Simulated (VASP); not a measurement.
# LiSi16 (a cell with a defect) in VASP: relaxation of the atoms with PBE

Aim: the relaxation of the atoms of LiSi16 (a cell with a defect) with PBE.

Everything below comes from runs of VASP 6.6.1. Logs are shortened: lines on timing, memory, paths and dates and some standing lists are left out, and cuts for length are marked.

**1. The cell of the first run**

The cell holds a defect, 17 atoms: a = 7.679 Å, b = 7.679 Å, c = 7.679 Å, α = 60.00°, β = 60.00°, γ = 60.00°.

**2. Relaxation of the atoms, PBE**

Input file INCAR:

```
ALGO = Normal
EDIFF = 1E-6
EDIFFG = -0.03
ENCUT = 520
GGA = PE
IBRION = 2
ISIF = 2
ISMEAR = 0
LASPH = True
LCHARG = False
LREAL = Auto
LWAVE = False
NELECT = 66.0
NELM = 80
NSW = 80
PREC = Accurate
SIGMA = 0.02
```

Input file KPOINTS:

```
k-points
0
Gamma
  2 2 2
```

Input file POSCAR:

```
LiSi16
1.0
    0.0000000000      5.4300000000      5.4300000000
    5.4300000000      0.0000000000      5.4300000000
    5.4300000000      5.4300000000      0.0000000000
Si Li
16 1
Direct
    0.0000000000      0.0000000000      0.0000000000
    0.1250000000      0.1250000000      0.1250000000
    0.0000000000      0.0000000000      0.5000000000
    0.1250000000      0.1250000000      0.6250000000
    0.0000000000      0.5000000000      0.0000000000
    0.1250000000      0.6250000000      0.1250000000
    0.0000000000      0.5000000000      0.5000000000
    0.1250000000      0.6250000000      0.6250000000
    0.5000000000      0.0000000000      0.0000000000
    0.6250000000      0.1250000000      0.1250000000
    0.5000000000      0.0000000000      0.5000000000
    0.6250000000      0.1250000000      0.6250000000
    0.5000000000      0.5000000000      0.0000000000
    0.6250000000      0.6250000000      0.1250000000
    0.5000000000      0.5000000000      0.5000000000
    0.6250000000      0.6250000000      0.6250000000
    0.2568145000      0.2421777000      0.7508001000
```

Potentials or basis: VASP PAW PBE potentials, release 64 (Si, Li_sv).

Run with:

```bash
$ cat potpaw_PBE.64/Si/POTCAR potpaw_PBE.64/Li_sv/POTCAR > POTCAR
$ mpirun -np 1 vasp_std > vasp.out
```

OUTCAR:

```text
EDIFF = 1E-6
   EDIFFG = -0.03
   ENCUT = 520
   GGA = PE
   IBRION = 2
   ISIF = 2
   ISMEAR = 0
   LASPH = True
   LREAL = Auto
   NELECT = 66.0
   NELM = 80
   NSW = 80
   PREC = Accurate

 ion  position               nearest neighbor table
   1  0.000  0.000  0.000-   2 2.35   4 2.35   6 2.35  10 2.35  17 2.71
   2  0.125  0.125  0.125-  17 2.35   3 2.35   5 2.35   9 2.35   1 2.35
   3  0.000  0.000  0.500-   2 2.35   4 2.35   8 2.35  12 2.35
   4  0.125  0.125  0.625-  17 2.35   3 2.35   7 2.35  11 2.35   1 2.35
   5  0.000  0.500  0.000-   2 2.35   6 2.35   8 2.35  14 2.35  17 2.75
   6  0.125  0.625  0.125-   1 2.35   5 2.35   7 2.35  13 2.35
   7  0.000  0.500  0.500-   4 2.35   6 2.35   8 2.35  16 2.35  17 2.76
   8  0.125  0.625  0.625-   3 2.35   5 2.35   7 2.35  15 2.35  17 2.40
   9  0.500  0.000  0.000-   2 2.35  10 2.35  12 2.35  14 2.35  17 2.67
  10  0.625  0.125  0.125-   1 2.35   9 2.35  11 2.35  13 2.35
  11  0.500  0.000  0.500-   4 2.35  10 2.35  12 2.35  16 2.35  17 2.68
  12  0.625  0.125  0.625-  17 2.31   9 2.35  11 2.35  15 2.35   3 2.35
  13  0.500  0.500  0.000-   6 2.35  10 2.35  14 2.35  16 2.35
  14  0.625  0.625  0.125-   5 2.35   9 2.35  13 2.35  15 2.35
  15  0.500  0.500  0.500-   8 2.35  12 2.35  14 2.35  16 2.35  17 2.72
  16  0.625  0.625  0.625-   7 2.35  11 2.35  13 2.35  15 2.35
  17  0.257  0.242  0.751-  12 2.31   2 2.35   4 2.35   8 2.40   9 2.67  11 2.68   1 2.71  15 2.72
                             5 2.75   7 2.76

  LATTYP: Found a face centered cubic cell.
 ALAT       =    10.8600000000

  Lattice vectors:

 A1 = (   0.0000000000,   5.4300000000,   5.4300000000)
 A2 = (   5.4300000000,   0.0000000000,   5.4300000000)
 A3 = (   5.4300000000,   5.4300000000,   0.0000000000)

Analysis of symmetry for initial positions (statically):
=====================================================================
 Subroutine PRICEL returns:
 Original cell was already a primitive cell.

 Routine SETGRP: Setting up the symmetry group for a
 face centered cubic supercell.

 Subroutine GETGRP returns: Found  1 space group operations
 (whereof  1 operations were pure point group operations)
 out of a pool of 48 trial point group operations.

The static configuration has the point symmetry C_1 .

Analysis of symmetry for dynamics (positions and initial velocities):
=====================================================================
 Subroutine PRICEL returns:
 Original cell was already a primitive cell.

 Routine SETGRP: Setting up the symmetry group for a
 face centered cubic supercell.

 Subroutine GETGRP returns: Found  1 space group operations
 (whereof  1 operations were pure point group operations)
 out of a pool of 48 trial point group operations.

The dynamic configuration has the point symmetry C_1 .

 Subroutine INISYM returns: Found  1 space group operations
 (whereof  1 operations are pure point group operations),
 and found     1 'primitive' translations

----------------------------------------------------------------------------------------

                                     Primitive cell

  volume of cell :     320.2060

  direct lattice vectors                    reciprocal lattice vectors
     0.000000000  5.430000000  5.430000000    -0.092081031  0.092081031  0.092081031
     5.430000000  0.000000000  5.430000000     0.092081031 -0.092081031  0.092081031
     5.430000000  5.430000000  0.000000000     0.092081031  0.092081031 -0.092081031

  length of vectors
     7.679179644  7.679179644  7.679179644     0.159489025  0.159489025  0.159489025

  position of ions in fractional coordinates (direct lattice)
     0.000000000  0.000000000  0.000000000
     0.125000000  0.125000000  0.125000000
     0.000000000  0.000000000  0.500000000
     0.125000000  0.125000000  0.625000000
     0.000000000  0.500000000  0.000000000
     0.125000000  0.625000000  0.125000000
[... 9 lines left out ...]
     0.625000000  0.625000000  0.625000000
     0.256814500  0.242177700  0.750800100

  ion indices of the primitive-cell ions
   primitive index   ion index
                 1           1
                 2           2
                 3           3
                 4           4
                 5           5
                 6           6
[... 9 lines left out ...]
                16          16
                17          17

----------------------------------------------------------------------------------------

 KPOINTS: k-points

Automatic generation of k-mesh.
 Grid dimensions read from file:
 generate k-points for:    2    2    2

 Generating k-lattice:

  Cartesian coordinates                     Fractional coordinates (reciprocal lattice)
    -0.046040516  0.046040516  0.046040516     0.500000000  0.000000000  0.000000000
     0.046040516 -0.046040516  0.046040516     0.000000000  0.500000000  0.000000000
     0.046040516  0.046040516 -0.046040516     0.000000000  0.000000000  0.500000000

  Length of vectors
     0.079744512  0.079744512  0.079744512

  Shift w.r.t. Gamma in fractional coordinates (k-lattice)
     0.000000000  0.000000000  0.000000000

 Subroutine IBZKPT returns following result:
 ===========================================

 Found      8 irreducible k-points:

 Following reciprocal coordinates:
            Coordinates               Weight
  0.000000  0.000000  0.000000      1.000000
  0.500000  0.000000  0.000000      1.000000
  0.000000  0.500000  0.000000      1.000000
  0.000000  0.000000  0.500000      1.000000
  0.500000  0.500000  0.500000      1.000000
  0.500000  0.500000  0.000000      1.000000
  0.000000  0.500000  0.500000      1.000000
  0.500000  0.000000  0.500000      1.000000
   k-points           NKPTS =      8   k-points in BZ     NKDIM =      8   number of bands    NBANDS=     42
   number of dos      NEDOS =    301   number of ions     NIONS =     17
   total plane-waves  NPLWV = 216000
   dimension x,y,z NGX =    60 NGY =   60 NGZ =   60
   dimension x,y,z NGXF=   120 NGYF=  120 NGZF=  120
   ions per type =              16   1
   NGX,Y,Z   is equivalent  to a cutoff of  12.99, 12.99, 12.99 a.u.
   NGXF,Y,Z  is equivalent  to a cutoff of  25.98, 25.98, 25.98 a.u.
 SYSTEM =  unknown system
   PREC   = accura    normal or accurate (medium, high low for compatibility)
   ISTART =      0    job   : 0-new  1-cont  2-samecut
   ICHARG =      2    charge: 1-file 2-atom 10-const
   ISPIN  =      1    spin polarized calculation?
   LNONCOLLINEAR =      F non collinear calculations
   LSORBIT =      F    spin-orbit coupling
   LASPH  =      T    aspherical Exc in radial PAW
   ENCUT  =  520.0 eV  38.22 Ry    6.18 a.u.  14.28 14.28 14.28*2*pi/ulx,y,z
   NELM   =     80;   NELMIN=  2; NELMDL= -5     # of ELM steps
   EDIFF  = 0.1E-05   stopping-criterion for ELM
   LREAL  =      T    real-space projection
   EDIFFG = -.3E-01   stopping-criterion for IOM
   NSW    =     80    number of steps for IOM
   IBRION =      2    ionic relax: 0-MD 1-quasi-New 2-CG
   NFREE  =      1    steps in history (QN), initial steepest desc. (CG)
   ISIF   =      2    stress and relaxation
   ISYM   =      2    0-nonsym 1-usesym 2-fastsym
   POTIM  = 0.5000    time-step for ionic-motion
   TEBEG  =    0.0;   TEEND  =   0.0 temperature during run
   PSTRESS=    0.0 pullay stress
   NELECT =      66.0000    total number of electrons
   NUPDOWN=      -1.0000    fix difference up-down
   EMIN   =  10.00;   EMAX   =-10.00  energy-range for DOS
   EFERMI =   0.00;   METHOD = LEGACY
   ISMEAR =     0;   SIGMA  =   0.02  broadening in eV -4-tet -1-fermi 0-gaus
   EFERMI_NEDOS =   21; number of points for ismear=-14 and -15
   IALGO  =     38    algorithm
   IMIX   =      4    mixing-type and parameters
     AMIX     =   0.40;   BMIX     =  1.00
     AMIX_MAG =   1.60;   BMIX_MAG =  1.00
  volume/ion in A,a.u.               =      18.84       127.11
  Fermi-wavevector in a.u.,A,eV,Ry     =   0.967044  1.827449 12.723821  0.935174
  Thomas-Fermi vector in A             =   2.096897
   LORBIT       =      0    0 simple, 1 ext, 2 COOP (PROOUT), +10 PAW based schemes
   GGA     = PE    functional components
   LHFCALC =     F    Hartree Fock is set to
   AEXX    =    0.0000 exact exchange contribution
   IVDW    =     0    specifies the selected vdW correction
   LEPSILON=     F    determine dielectric tensor
   LRPA    =     F    only Hartree local field effects (RPA)
 conjugate gradient relaxation of ions
 non-spin polarized calculation
 Gauss-broadening in eV      SIGMA  =   0.02
  energy-cutoff  :      520.00
  volume of cell :      320.21
 maximum number of plane-waves:      8646
 NGX is ok and might be reduce to    60

--------------------------------------- Ionic step        1  -------------------------------------------

 number of electron      66.0000001 magnetization

 Free energy of the ion-electron system (eV)
  ---------------------------------------------------
  ext. energy  EPLUGINS =         0.00000000
  ---------------------------------------------------
  free energy    TOTEN  =       -93.39645967 eV

  energy without entropy =      -93.39645967  energy(sigma->0) =      -93.39645967

------------------------ aborting loop because EDIFF is reached ----------------------------------------

  FORCE on cell =-STRESS in cart. coord.  units (eV):
  Direction    XX          YY          ZZ          XY          YZ          ZX
  --------------------------------------------------------------------------------------
  -------------------------------------------------------------------------------------
  Total       -1.0066560     -1.0050274     -1.0125315      0.0183084      0.2261087     -0.2454719
  in kB       -5.0368866     -5.0287381     -5.0662852      0.0916074      1.1313536     -1.2282388
  external PRESSURE =      -5.0439700 kB  Pullay stress =       0.0000000 kB
[... 342 lines left out ...]
  energy  without entropy=      -93.5133173658  energy(sigma->0) =      -93.51331737

--------------------------------------- Ionic step        8  -------------------------------------------

 number of electron      65.9999998 magnetization

 Free energy of the ion-electron system (eV)
  ---------------------------------------------------
  ext. energy  EPLUGINS =         0.00000000
  ---------------------------------------------------
  free energy    TOTEN  =       -93.51385037 eV

  energy without entropy =      -93.51385037  energy(sigma->0) =      -93.51385037

 E-fermi :   6.1527     XC(G=0):  -9.4409

 val. band max:        6.0419206264   @ k =   0.0000   0.0000   0.0000
 cond. band min:       6.6829945994   @ k =   0.0000   0.0000   0.0000
 fundamental gap:      0.6410739731
 Fermi energy:         6.1527352828

 k-point     1 :       0.0000    0.0000    0.0000
  band No.  band energies     occupation
      1     -40.3792      2.00000
      2      -5.9233      2.00000
      3      -3.6730      2.00000
      4      -3.6110      2.00000
      5      -3.6110      2.00000
      6      -3.6109      2.00000
[... 393 lines left out ...]
  FREE ENERGIE OF THE ION-ELECTRON SYSTEM (eV)
  ---------------------------------------------------
  free  energy   TOTEN  =       -93.5138503740 eV

  energy  without entropy=      -93.5138503740  energy(sigma->0) =      -93.51385037

 reached required accuracy - stopping structural energy minimisation
```

Run time: 19 min. Hardware: 1 thread of Intel Xeon (Emerald Rapids), shared host; peak memory 0.54 GiB.

Results:

```
Free energy                  : -93.5139 eV
Energy gained by relaxing    : 6.9 meV/atom
Ionic steps                  : 8
Largest force after relaxing : 0.022 eV/Å
```

Forces on the atoms (eV/Å):
```
Si   0.001 -0.001  0.008
Si  -0.004  0.004 -0.001
Si  -0.001  0.001 -0.001
Si  -0.005  0.003 -0.002
Si  -0.008  0.003 -0.003
Si   0.001  0.000 -0.004
Si  -0.003  0.008 -0.003
Si   0.012 -0.011  0.014
Si   0.000 -0.005  0.001
Si  -0.007  0.006 -0.004
Si   0.006  0.001  0.001
Si   0.007 -0.007 -0.011
Si   0.000  0.000  0.000
Si   0.001  0.006  0.003
Si  -0.003  0.003 -0.006
Si  -0.006 -0.001  0.003
Li   0.009 -0.009  0.005
```

The path:
| step | energy change (eV) | largest force (eV/Å) | pressure (GPa) |
| --- | --- | --- | --- |
| 1 | 0.0000 | 1.0831 | -0.50 |
| 2 | -0.1131 | 0.1375 | -0.58 |
| 3 | -0.1132 | 0.1346 | -0.58 |
| 4 | -0.1156 | 0.1168 | -0.58 |
| 5 | -0.1159 | 0.1084 | -0.57 |
| 6 | -0.1167 | 0.0648 | -0.57 |
| 7 | -0.1169 | 0.0577 | -0.57 |
| 8 | -0.1174 | 0.0218 | -0.57 |

Final structure:
```yaml
crystal:
  lattice:
    - [0.00000, 5.43000, 5.43000]
    - [5.43000, 0.00000, 5.43000]
    - [5.43000, 5.43000, 0.00000]
  atoms:
    - { symbol: Si, position: [0.99801, 0.99795, 0.00205] }
    - { symbol: Si, position: [0.12292, 0.12240, 0.13202] }
    - { symbol: Si, position: [0.00127, 0.99857, 0.50013] }
    - { symbol: Si, position: [0.12295, 0.12243, 0.62270] }
    - { symbol: Si, position: [0.99808, 0.50158, 0.00228] }
    - { symbol: Si, position: [0.12740, 0.62416, 0.12422] }
    - { symbol: Si, position: [0.99809, 0.50161, 0.49806] }
    - { symbol: Si, position: [0.12337, 0.63035, 0.62315] }
    - { symbol: Si, position: [0.50238, 0.99788, 0.00184] }
    - { symbol: Si, position: [0.62417, 0.12762, 0.12411] }
    - { symbol: Si, position: [0.50240, 0.99788, 0.49792] }
    - { symbol: Si, position: [0.63320, 0.12207, 0.62238] }
    - { symbol: Si, position: [0.49993, 0.50010, 0.99998] }
    - { symbol: Si, position: [0.62423, 0.62409, 0.12420] }
    - { symbol: Si, position: [0.50259, 0.50136, 0.49803] }
    - { symbol: Si, position: [0.62423, 0.62410, 0.62747] }
    - { symbol: Li, position: [0.25159, 0.24802, 0.75025] }
```

Levels at points of the mesh, in eV from the Fermi level:
```tsv
k point	band 29	band 30	band 31	band 32	band 33	band 34	band 35	band 36	band 37	band 38
(0.00, 0.00, 0.00)	-1.24	-1.24	-0.11	-0.11	-0.11	0.53	0.53	0.53	0.60	0.60
(0.50, 0.00, 0.00)	-2.22	-0.93	-0.93	-0.84	-0.84	1.09	1.29	1.29	1.48	1.48
(0.00, 0.50, 0.00)	-2.22	-0.93	-0.93	-0.84	-0.84	1.09	1.29	1.29	1.48	1.49
(0.00, 0.00, 0.50)	-2.22	-0.93	-0.93	-0.84	-0.84	1.09	1.29	1.29	1.48	1.48
(0.50, 0.50, 0.50)	-2.22	-0.93	-0.93	-0.84	-0.84	1.09	1.29	1.29	1.48	1.48
(0.50, 0.50, 0.00)	-2.02	-1.47	-1.47	-1.42	-1.38	0.96	1.02	2.08	2.20	2.20
(0.00, 0.50, 0.50)	-2.02	-1.47	-1.47	-1.42	-1.38	0.96	1.02	2.08	2.20	2.20
(0.50, 0.00, 0.50)	-2.02	-1.47	-1.47	-1.42	-1.38	0.96	1.02	2.08	2.20	2.20
```

Caveat: the k points lie up to 0.50 Å⁻¹ apart; the cell carries a net charge on a neutralising background, which shifts energy and pressure; the cell is charged against a uniform background, so pressure and absolute levels hang on convention; the cutoff is under 1.25 times the usual one of these potentials, so pressure, stress and relaxed cells hold a basis-set (Pulay) error.
